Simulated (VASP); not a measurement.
# LiH in VASP: a series of runs

LiH is run at these levels: PBEsol; tasks: single point.

Program: VASP 6.6.1. These are calculated values, not measurements. Logs are shortened: lines on timing, memory, paths and dates and some standing lists are left out, and cuts for length are marked.

## 1. The cell of the first run

It takes space group Fm-3m (No. 225, cubic). The conventional cell has a = 3.981 Å, b = 3.981 Å, c = 3.981 Å, α = 90.00°, β = 90.00°, γ = 90.00°. Li (site symmetry m-3m) has 6 H at 1.99 Å within 2.6 Å. H (site symmetry m-3m) has 6 Li at 1.99 Å within 2.6 Å.

## 2. Single point, PBEsol

The input, INCAR:

```
PREC     = Accurate       # precision mode
ENCUT    = 750            # plane-wave cutoff, eV
EDIFF    = 1E-6           # SCF threshold, eV
ISMEAR   = 0              # smearing method
SIGMA    = 0.01           # smearing width, eV
LREAL    = False          # projectors in reciprocal space
LASPH    = True           # aspherical terms in the spheres
NELM     = 120            # most SCF steps
ALGO     = Normal         # electronic algorithm
ISIF     = 2              # what is computed and relaxed
LWAVE    = False          # write WAVECAR
LCHARG   = False          # write CHGCAR
GGA      = PS             # functional
NBANDS   = 9              # bands
GGA_COMPAT= False
```

The input, KPOINTS:

```
Automatic mesh
0
Gamma
  10 10 10
```

The input, POSCAR:

```
LiH
1.0
    1.9903724907      1.9903724907      0.0000000000
   -1.9903724907      1.9903724907      0.0000000000
    0.0000000000      1.9903724907      1.9903724907
Li H
1 1
Direct
    0.0000000000      0.0000000000      0.0000000000
    0.5000000000      0.5000000000      0.0000000000
```

Potentials or basis: VASP PAW PBE potentials, release 64 (Li_sv, H).

On the command line:

```sh
$ cat potpaw_PBE.64/Li_sv/POTCAR potpaw_PBE.64/H/POTCAR > POTCAR
$ mpirun -np 1 vasp_std > vasp.out
```

OUTCAR:

```text
PREC = Accurate
   ENCUT = 750
   EDIFF = 1E-6
   ISMEAR = 0
   LREAL = False
   LASPH = True
   NELM = 120
   ISIF = 2
   GGA = PS

 ion  position               nearest neighbor table
   1  0.000  0.000  0.000-
   2  0.500  0.500  0.000-

  LATTYP: Found a face centered cubic cell.
 ALAT       =     3.9807449814

  Lattice vectors:

 A1 = (   0.0000000000,   1.9903724907,   1.9903724907)
 A2 = (   1.9903724907,   0.0000000000,   1.9903724907)
 A3 = (   1.9903724907,   1.9903724907,   0.0000000000)

Analysis of symmetry for initial positions (statically):
=====================================================================
 Subroutine PRICEL returns:
 Original cell was already a primitive cell.

 Routine SETGRP: Setting up the symmetry group for a
 face centered cubic supercell.

 Subroutine GETGRP returns: Found 48 space group operations
 (whereof 48 operations were pure point group operations)
 out of a pool of 48 trial point group operations.

The static configuration has the point symmetry O_h .

Analysis of symmetry for dynamics (positions and initial velocities):
=====================================================================
 Subroutine PRICEL returns:
 Original cell was already a primitive cell.

 Routine SETGRP: Setting up the symmetry group for a
 face centered cubic supercell.

 Subroutine GETGRP returns: Found 48 space group operations
 (whereof 48 operations were pure point group operations)
 out of a pool of 48 trial point group operations.

The dynamic configuration has the point symmetry O_h .

 Subroutine INISYM returns: Found 48 space group operations
 (whereof 48 operations are pure point group operations),
 and found     1 'primitive' translations

----------------------------------------------------------------------------------------

                                     Primitive cell

  volume of cell :      15.7701

  direct lattice vectors                    reciprocal lattice vectors
     1.990372491  1.990372491  0.000000000     0.251209260  0.251209260 -0.251209260
    -1.990372491  1.990372491  0.000000000    -0.251209260  0.251209260 -0.251209260
     0.000000000  1.990372491  1.990372491     0.000000000  0.000000000  0.502418519

  length of vectors
     2.814811771  2.814811771  2.814811771     0.435107201  0.435107201  0.502418519

  position of ions in fractional coordinates (direct lattice)
     0.000000000  0.000000000  0.000000000
     0.500000000  0.500000000  0.000000000

  ion indices of the primitive-cell ions
   primitive index   ion index
                 1           1
                 2           2

----------------------------------------------------------------------------------------

 KPOINTS: Automatic mesh

Automatic generation of k-mesh.
 Grid dimensions read from file:
 generate k-points for:   10   10   10

 Generating k-lattice:

  Cartesian coordinates                     Fractional coordinates (reciprocal lattice)
     0.025120926  0.025120926 -0.025120926     0.100000000  0.000000000  0.000000000
    -0.025120926  0.025120926 -0.025120926     0.000000000  0.100000000  0.000000000
     0.000000000  0.000000000  0.050241852     0.000000000  0.000000000  0.100000000

  Length of vectors
     0.043510720  0.043510720  0.050241852

  Shift w.r.t. Gamma in fractional coordinates (k-lattice)
     0.000000000  0.000000000  0.000000000

 Subroutine IBZKPT returns following result:
 ===========================================

 Found     47 irreducible k-points:

 Following reciprocal coordinates:
            Coordinates               Weight
  0.000000  0.000000  0.000000      1.000000
  0.100000  0.000000  0.000000      8.000000
  0.200000  0.000000  0.000000      8.000000
  0.300000  0.000000  0.000000      8.000000
  0.400000  0.000000  0.000000      8.000000
  0.500000  0.000000  0.000000      4.000000
[... 16 lines left out ...]
  0.300000  0.300000  0.000000     12.000000
  0.400000  0.300000  0.000000     24.000000
 [... further k-points ...]
   k-points           NKPTS =     47   k-points in BZ     NKDIM =     47   number of bands    NBANDS=      9
   number of dos      NEDOS =    301   number of ions     NIONS =      2
   total plane-waves  NPLWV =  21952
   dimension x,y,z NGX =    28 NGY =   28 NGZ =   28
   dimension x,y,z NGXF=    56 NGYF=   56 NGZF=   56
   ions per type =               1   1
   NGX,Y,Z   is equivalent  to a cutoff of  16.54, 16.54, 16.54 a.u.
   NGXF,Y,Z  is equivalent  to a cutoff of  33.07, 33.07, 33.07 a.u.
 SYSTEM =  unknown system
   PREC   = accura    normal or accurate (medium, high low for compatibility)
   ISTART =      0    job   : 0-new  1-cont  2-samecut
   ICHARG =      2    charge: 1-file 2-atom 10-const
   ISPIN  =      1    spin polarized calculation?
   LNONCOLLINEAR =      F non collinear calculations
   LSORBIT =      F    spin-orbit coupling
   LASPH  =      T    aspherical Exc in radial PAW
[... 27 lines left out ...]
   GGA     = PS    functional components
   LHFCALC =     F    Hartree Fock is set to
   AEXX    =    0.0000 exact exchange contribution
   IVDW    =     0    specifies the selected vdW correction
   LEPSILON=     F    determine dielectric tensor
   LRPA    =     F    only Hartree local field effects (RPA)
 non-spin polarized calculation
 Gauss-broadening in eV      SIGMA  =   0.01
  energy-cutoff  :      750.00
  volume of cell :       15.77
 maximum number of plane-waves:       754
 NGX is ok and might be reduce to    28

 number of electron       4.0000002 magnetization

 Free energy of the ion-electron system (eV)
  ---------------------------------------------------
  ext. energy  EPLUGINS =         0.00000000
  ---------------------------------------------------
  free energy    TOTEN  =        -6.12136488 eV

  energy without entropy =       -6.12136488  energy(sigma->0) =       -6.12136488

 E-fermi :   0.3309     XC(G=0):  -8.6797

 val. band max:        0.2524217109   @ k =   0.5000   0.5000   0.0000
 cond. band min:       2.9837051374   @ k =   0.5000   0.5000   0.0000
 fundamental gap:      2.7312834265
 Fermi energy:         0.3309438761

 k-point     1 :       0.0000    0.0000    0.0000
  band No.  band energies     occupation
      1     -43.4216      2.00000
      2      -5.3775      2.00000
      3      16.6137      0.00000
      4      18.1925      0.00000
      5      18.1925      0.00000
      6      18.1925      0.00000
      7      22.8461      0.00000
      8      22.8461      0.00000
      9      22.8461      0.00000

 k-point     2 :       0.1000    0.0000    0.0000
  band No.  band energies     occupation
      1     -43.4164      2.00000
      2      -5.1987      2.00000
      3      14.9935      0.00000
      4      17.2515      0.00000
      5      17.7855      0.00000
      6      17.7855      0.00000
      7      22.2743      0.00000
      8      23.7088      0.00000
      9      23.7088      0.00000

 k-point     3 :       0.2000    0.0000    0.0000
  band No.  band energies     occupation
      1     -43.4030      2.00000
      2      -4.6743      2.00000
      3      11.5961      0.00000
      4      15.9997      0.00000
      5      17.1352      0.00000
      6      17.1352      0.00000
      7      23.1521      0.00000
      8      23.5583      0.00000
      9      23.5583      0.00000

 k-point     4 :       0.3000    0.0000    0.0000
  band No.  band energies     occupation
      1     -43.3864      2.00000
      2      -3.8635      2.00000
      3       8.3705      0.00000
      4      14.9377      0.00000
      5      16.7414      0.00000
      6      16.7414      0.00000
      7      21.4724      0.00000
      8      21.4724      0.00000
      9      24.7455      0.00000
[... 205 lines left out ...]
 k-point    22 :      -0.2000    0.2000    0.0000
  band No.  band energies     occupation
      1     -43.3970      2.00000
      2      -4.3941      2.00000
      3      12.5349      0.00000
      4      14.1952      0.00000
      5      14.1952      0.00000
      6      17.4698      0.00000
      7      18.4925      0.00000
      8      25.7259      0.00000
      9      28.8362      0.00000

 k-point    23 :       0.3000    0.3000    0.0000
  band No.  band energies     occupation
      1     -43.3592      2.00000
      2      -1.5387      2.00000
      3       5.9591      0.00000
      4       7.6345      0.00000
      5      13.8946      0.00000
      6      16.1846      0.00000
      7      25.4929      0.00000
      8      26.3967      0.00000
      9      27.8571      0.00000

 k-point    24 :       0.4000    0.3000    0.0000
  band No.  band energies     occupation
      1     -43.3549      2.00000
      2      -0.8302      2.00000
      3       4.7734      0.00000
      4       7.7692      0.00000
      5      12.7167      0.00000
      6      16.4099      0.00000
      7      23.2720      0.00000
      8      27.2132      0.00000
      9      30.3402      0.00000

 [... further k-points ...]

------------------------ aborting loop because EDIFF is reached ----------------------------------------

  FORCE on cell =-STRESS in cart. coord.  units (eV):
  Direction    XX          YY          ZZ          XY          YZ          ZX
  --------------------------------------------------------------------------------------
  -------------------------------------------------------------------------------------
  Total       -0.0109380     -0.0109380     -0.0109380     -0.0000000      0.0000000     -0.0000000
  in kB       -1.1112615     -1.1112615     -1.1112615     -0.0000000      0.0000000     -0.0000000
  external PRESSURE =      -1.1112615 kB  Pullay stress =       0.0000000 kB

 VOLUME and BASIS-vectors are now :
 -----------------------------------------------------------------------------
  energy-cutoff  :      750.00
  volume of cell :       15.77
      direct lattice vectors                 reciprocal lattice vectors
     1.990372491  1.990372491  0.000000000     0.251209260  0.251209260 -0.251209260
    -1.990372491  1.990372491  0.000000000    -0.251209260  0.251209260 -0.251209260
     0.000000000  1.990372491  1.990372491     0.000000000  0.000000000  0.502418519

 POSITION                                       TOTAL-FORCE (eV/Angst)
 -----------------------------------------------------------------------------------
      0.00000      0.00000      0.00000        -0.000000      0.000000      0.000000
      0.00000      1.99037      0.00000         0.000000     -0.000000      0.000000
 -----------------------------------------------------------------------------------
    total drift:                               -0.000000      0.000000     -0.000000

  FREE ENERGIE OF THE ION-ELECTRON SYSTEM (eV)
  ---------------------------------------------------
  free  energy   TOTEN  =        -6.1213648790 eV

  energy  without entropy=       -6.1213648790  energy(sigma->0) =       -6.12136488
```

Run time: 6 s. Hardware: 1 thread of Intel Xeon Platinum 8488C (Sapphire Rapids), shared host; peak memory 0.15 GiB.

What came out:

| Item | Value |
| --- | --- |
| Free energy | -6.1214 eV |
| Pressure | -0.1 GPa |
| Band gap on the k mesh | 2.73 eV |

Caveat: the PAW data sets were made with another functional, which shifts forces and pressure a little. A hybrid or GW would open this gap; PBEsol tends to underestimate it.

## 3. Single point, PBEsol (in-plane strain -0.02, then relaxed in part)

The input, INCAR:

```
SYSTEM = LiH
PREC = Accurate ; ENCUT = 750
EDIFF = 1E-6 ; ISMEAR = 0
SIGMA = 0.01 ; LREAL = .False.
LASPH = .True. ; NELM = 120
ALGO = Normal ; ISIF = 2
LWAVE = .False. ; LCHARG = .False.
GGA = PS ; NBANDS = 9
GGA_COMPAT = .False.
```

The input, KPOINTS:

```
regular mesh
0
Gamma
  10 10 10
  0 0 0
```

The input, POSCAR:

```
LiH
1.0
    1.9505650409      1.9505650409      0.0000000000
   -1.9505650409      1.9505650409      0.0000000000
    0.0000000000      1.9505650409      1.9987430050
Li H
1 1
Direct
    0.0000000000      0.0000000000      0.0000000000
    0.5000000000      0.5000000000      0.0000000000
```

Potentials or basis: VASP PAW PBE potentials, release 64 (Li_sv, H).

On the command line:

```sh
$ cat potpaw_PBE.64/Li_sv/POTCAR potpaw_PBE.64/H/POTCAR > POTCAR
$ mpirun -np 1 vasp_std > vasp.out
```

It took 11 s on 1 thread of Intel Xeon Platinum 8488C (Sapphire Rapids), shared host; peak memory 0.16 GiB.

It converged, with:

```yaml
Free_energy: -6.1171 eV
Pressure: 1.4 GPa
Band_gap_on_the_k_mesh: 2.41 eV (least direct gap 2.61 eV)
```

Stress tensor (GPa, compression positive):
```
 2.08  0.00  0.00
 0.00  2.08  0.00
 0.00  0.00 -0.09
```

Levels at points of the mesh, in eV from the valence-band top:
| k point | band 1 | band 2 | band 3 | band 4 | band 5 | band 6 | band 7 |
| --- | --- | --- | --- | --- | --- | --- | --- |
| (0.00, 0.00, 0.00) | -43.71 | -5.83 | 16.76 | 18.17 | 18.17 | 18.39 | 22.89 |
| (0.50, 0.00, 0.00) | -43.65 | -2.94 | 4.76 | 13.95 | 16.56 | 17.00 | 19.12 |
| (0.50, 0.50, 0.00) | -43.63 | 0.00 | 2.75 | 10.59 | 10.81 | 13.85 | 17.83 |
| (0.00, 0.00, 0.50) | -43.64 | -0.20 | 2.41 | 11.11 | 11.11 | 14.24 | 18.04 |

Caveat: the cell differs from its parent crystal (in-plane strain -0.02, then relaxed in part); the PAW data sets were made with another functional, which shifts forces and pressure a little.

## 4. Single point, PBEsol (in-plane strain -0.02)

The input, INCAR:

```
  PREC = Accurate
  ENCUT = 750
  EDIFF = 1E-6
  ISMEAR = 0
  SIGMA = 0.01
  LREAL = False
  LASPH = True
  NELM = 120
  ALGO = Normal
  ISIF = 2
  LWAVE = False
  LCHARG = False
  GGA = PS
  NBANDS = 9
  GGA_COMPAT = False
```

The input, KPOINTS:

```
regular mesh
0
Gamma
  10 10 10
```

POSCAR, as its differences from that of step 3:

```diff
@@ -4,3 +4,3 @@
    -1.9505650409      1.9505650409      0.0000000000
-    0.0000000000      1.9505650409      1.9987430050
+    0.0000000000      1.9505650409      2.0142569606
 Li H
```

On the command line:

```sh
$ cat potpaw_PBE.64/Li_sv/POTCAR potpaw_PBE.64/H/POTCAR > POTCAR
$ mpirun -np 1 vasp_std > vasp.out
```

Wall time 11 s (1 thread of Intel Xeon Platinum 8488C (Sapphire Rapids), shared host); peak memory 0.16 GiB.

The run converged. Its results:

```
Free energy            : -6.1169 eV
Pressure               : 1.1 GPa
Band gap on the k mesh : 2.33 eV (least direct gap 2.59 eV)
```

Stress tensor (GPa, compression positive):
```
 1.99  0.00  0.00
 0.00  1.99  0.00
 0.00  0.00 -0.79
```

Levels at points of the mesh, in eV from the valence-band top:
| k point | band 1 | band 2 | band 3 | band 4 | band 5 | band 6 | band 7 |
| --- | --- | --- | --- | --- | --- | --- | --- |
| (0.00, 0.00, 0.00) | -43.74 | -5.82 | 16.62 | 18.06 | 18.06 | 18.33 | 22.75 |
| (0.50, 0.00, 0.00) | -43.68 | -2.94 | 4.73 | 13.83 | 16.44 | 16.98 | 18.92 |
| (0.50, 0.50, 0.00) | -43.66 | 0.00 | 2.77 | 10.46 | 10.75 | 13.75 | 17.68 |
| (0.00, 0.00, 0.50) | -43.67 | -0.26 | 2.33 | 11.13 | 11.13 | 14.26 | 17.95 |

Caveat: the cell differs from its parent crystal (in-plane strain -0.02); the PAW data sets were made with another functional, which shifts forces and pressure a little. A k mesh can miss the band edges.

## 5. Single point, PBEsol (film at in-plane strain -0.02)

The input, INCAR:

```
PREC = Accurate
ENCUT = 750
EDIFF = 1E-6
ISMEAR = 0
SIGMA = 0.01
LREAL = F
LASPH = T
NELM = 120
ALGO = Normal
ISIF = 2
LWAVE = F
LCHARG = T
GGA = PS
LELF = T
LVHAR = T
NBANDS = 9
GGA_COMPAT = F
```

KPOINTS is that of step 4.

POSCAR, as its differences from that of step 4:

```diff
@@ -4,3 +4,3 @@
    -1.9505650409      1.9505650409      0.0000000000
-    0.0000000000      1.9505650409      2.0142569606
+    0.0000000000      1.9505650409      1.9987430050
 Li H
```

On the command line:

```sh
$ cat potpaw_PBE.64/Li_sv/POTCAR potpaw_PBE.64/H/POTCAR > POTCAR
$ mpirun -np 1 vasp_std > vasp.out
```

It took 12 s on 1 thread of Intel Xeon Platinum 8488C (Sapphire Rapids), shared host; peak memory 0.16 GiB.

It converged, with:

```yaml
Free_energy: -6.1171 eV
Pressure: 1.4 GPa
Band_gap_on_the_k_mesh: 2.41 eV (least direct gap 2.61 eV)
```

Stress tensor (GPa, compression positive):
```
 2.08  0.00  0.00
 0.00  2.08  0.00
 0.00  0.00 -0.09
```

Levels at points of the mesh, in eV from the valence-band top:
```csv
k point,band 1,band 2,band 3,band 4,band 5,band 6,band 7
"(0.00, 0.00, 0.00)",-43.71,-5.83,16.76,18.17,18.17,18.39,22.89
"(0.50, 0.00, 0.00)",-43.65,-2.94,4.76,13.95,16.56,17.00,19.12
"(0.50, 0.50, 0.00)",-43.63,0.00,2.75,10.59,10.81,13.85,17.83
"(0.00, 0.00, 0.50)",-43.64,-0.20,2.41,11.11,11.11,14.24,18.04
```

Caveat: the cell differs from its parent crystal (film at in-plane strain -0.02); the PAW data sets were made with another functional, which shifts forces and pressure a little. A k mesh can miss the band edges.

## 6. Single point, PBEsol (in-plane strain -0.01, then relaxed in part)

The input, INCAR:

```
  PREC = Accurate
  ENCUT = 750
  EDIFF = 1E-6
  ISMEAR = 0
  SIGMA = 0.01
  LREAL = F
  LASPH = T
  NELM = 120
  ALGO = Normal
  ISIF = 2
  LWAVE = F
  LCHARG = T
  GGA = PS
  LELF = T
  LVHAR = T
  NBANDS = 9
  GGA_COMPAT = F
```

The input, KPOINTS:

```
Automatic mesh
0
Gamma
  10 10 10
```

The input, POSCAR:

```
LiH
1.0
    1.9704687658      1.9704687658      0.0000000000
   -1.9704687658      1.9704687658      0.0000000000
    0.0000000000      1.9704687658      1.9944201450
Li H
1 1
Direct
    0.0000000000      0.0000000000      0.0000000000
    0.5000000000      0.5000000000      0.0000000000
```

Potentials or basis: VASP PAW PBE potentials, release 64 (Li_sv, H).

On the command line:

```sh
$ cat potpaw_PBE.64/Li_sv/POTCAR potpaw_PBE.64/H/POTCAR > POTCAR
$ mpirun -np 1 vasp_std > vasp.out
```

Wall time 12 s (1 thread of Intel Xeon Platinum 8488C (Sapphire Rapids), shared host); peak memory 0.16 GiB.

It converged, with:

| Item | Value |
| --- | --- |
| Free energy | -6.1203 eV |
| Pressure | 0.6 GPa |
| Band gap on the k mesh | 2.57 eV (least direct gap 2.67 eV) |

Stress tensor (GPa, compression positive):
```
 0.93  0.00  0.00
 0.00  0.93  0.00
 0.00  0.00 -0.09
```

Levels at points of the mesh, in eV from the valence-band top:
```tsv
k point	band 1	band 2	band 3	band 4	band 5
(0.00, 0.00, 0.00)	-43.69	-5.73	16.56	18.06	18.06
(0.50, 0.00, 0.00)	-43.64	-2.85	4.75	13.86	16.51
(0.50, 0.50, 0.00)	-43.62	0.00	2.74	10.66	10.77
(0.00, 0.00, 0.50)	-43.62	-0.10	2.57	10.91	10.91
```

Caveat: the cell differs from its parent crystal (in-plane strain -0.01, then relaxed in part); the PAW data sets were made with another functional, which shifts forces and pressure a little. A k mesh can miss the band edges.

## 7. Overview

| cell | gap on the mesh (eV) | pressure (GPa) |
| --- | --- | --- |
| a = 2.815 Å, angles 60.0, 60.0, 90.0°, 2 atoms | 2.73 | -0.1 |
| a = 2.759, b = 2.759, c = 2.793 Å, angles 60.4, 60.4, 90.0°, 2 atoms | 2.41 | 1.4 |
| a = 2.759, b = 2.759, c = 2.804 Å, angles 60.5, 60.5, 90.0°, 2 atoms | 2.33 | 1.1 |
| a = 2.787, b = 2.787, c = 2.804 Å, angles 60.2, 60.2, 90.0°, 2 atoms | 2.57 | 0.6 |

Alike in all rows: task single point; level PBEsol; potentials or basis VASP PAW PBE potentials, release 64 (Li_sv, H); no spin polarisation; k mesh 10 × 10 × 10; cutoff (eV) 750; smearing gaussian 0.01 eV.

Caveats: the PAW data sets were made with another functional, which shifts forces and pressure a little.

Absolute energies hang on the potentials; compare differences alone.
